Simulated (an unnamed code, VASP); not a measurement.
# Two plane-wave programs on GaH3

```
Ga H
1.0
     3.01649    0.00000    0.00000
     0.00000    3.01649    0.00000
     0.00000    0.00000    3.01649
Ga H
1 3
Cartesian
  0.0000 0.0000 0.0000
  0.0000 1.5082 1.5082
  1.5082 0.0000 1.5082
  1.5082 1.5082 0.0000
```

Alike in both runs: functional PBE; k mesh 16 × 16 × 16; occupations gaussian, width 0.1 eV; no spin polarisation.

The unnamed code relaxed the structure, and its values are those at the end. VASP's run is a single point on that final structure, the one shown.

|  | VASP | unnamed code |
| --- | --- | --- |
| version | VASP 6.6.1 | unnamed code |
| potentials or method | VASP PAW PBE potentials, release 64 (Ga_d, H) | scalar-relativistic, plane waves, PAW |
| plane-wave cutoff (eV) | 520 | 420 |
| valence electrons in the cell | 16 | 16 |

|  | VASP | unnamed code | unnamed code less VASP |
| --- | --- | --- | --- |
| gap on the k mesh at the Fermi level (eV) | none | none | - |
| pressure (GPa) | -0.3 | 0.0 | +0.32 |

A gap of «none» marks a metal or a gap that the smearing closes.

Run times:

|  | unnamed code | VASP |
| --- | --- | --- |
| wall time | 13 s | not given |
| run on | 1 thread | 1 core |
| processor | Intel Xeon Platinum 8488C (Sapphire Rapids) | AMD EPYC 7R43 (Zen 3) |
| launch command | `dft run input.yaml --threads 1 --pin off --max-ram 2560MiB --backend cpu --events-out ev --progress --plain --runs-dir out` | `mpirun -np 1 vasp_std > vasp.out` |

Each time is that of a single run on a host shared with other jobs, which can slow it. The unnamed code's time covers its whole relaxation, of 4 steps. The unnamed code was a development build. These times show the scale of the cost.
